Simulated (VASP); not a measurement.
Here is a VASP 6.6.1 calculation.

INCAR

```
SYSTEM = BAs
PREC     = Accurate       ! precision mode
ENCUT    = 500            ! plane-wave cutoff, eV
EDIFF    = 1E-6           ! SCF threshold, eV
ISMEAR   = 0              ! smearing method
SIGMA    = 0.05           ! smearing width, eV
LREAL    = .False.        ! projectors in reciprocal space
LASPH    = .True.         ! aspherical terms in the spheres
NELM     = 120            ! most SCF steps
ALGO     = Normal         ! electronic algorithm
ISIF     = 2              ! what is computed and relaxed
LWAVE    = .False.        ! write WAVECAR
LCHARG   = .False.        ! write CHGCAR
GGA      = PE             ! functional
IVDW     = 12             ! dispersion correction
NBANDS   = 11             ! bands
GGA_COMPAT= .False.
```

Contents of KPOINTS:

```
Automatic mesh
0
Gamma
  8 8 8
  0 0 0
```

Contents of POSCAR:

```
BAs
1.0
    0.0000000000      2.4165365115      2.4165365115
    2.4165365115      0.0000000000      2.4165365115
    2.4165365115      2.4165365115      0.0000000000
B As
1 1
Direct
    0.0000000000      0.0000000000      0.0000000000
    0.7500000000      0.7500000000      0.7500000000
```

Potentials or basis: VASP PAW PBE potentials, release 64 (B, As).

Run with:

```sh
$ cat potpaw_PBE.64/B/POTCAR potpaw_PBE.64/As/POTCAR > POTCAR
$ mpirun -np 1 vasp_std > vasp.out
```

Task: Estimate the band gap on the k mesh.

Result: 1.22 eV (least direct gap 3.23 eV).

Task: Estimate the pressure.

Result: -4.9 GPa.

Task: Estimate the dispersion energy per atom.

Result: -0.319 eV.

Caveat: three body term missing; the cell stands under tension. A k mesh can miss the band edges.

Cost: the PBE+D3(BJ) single point behind this (2 atoms in its input) took 7.2 s (wall time) on one MPI rank of Intel Xeon 8481C. The host was shared with other jobs, which can slow a run.
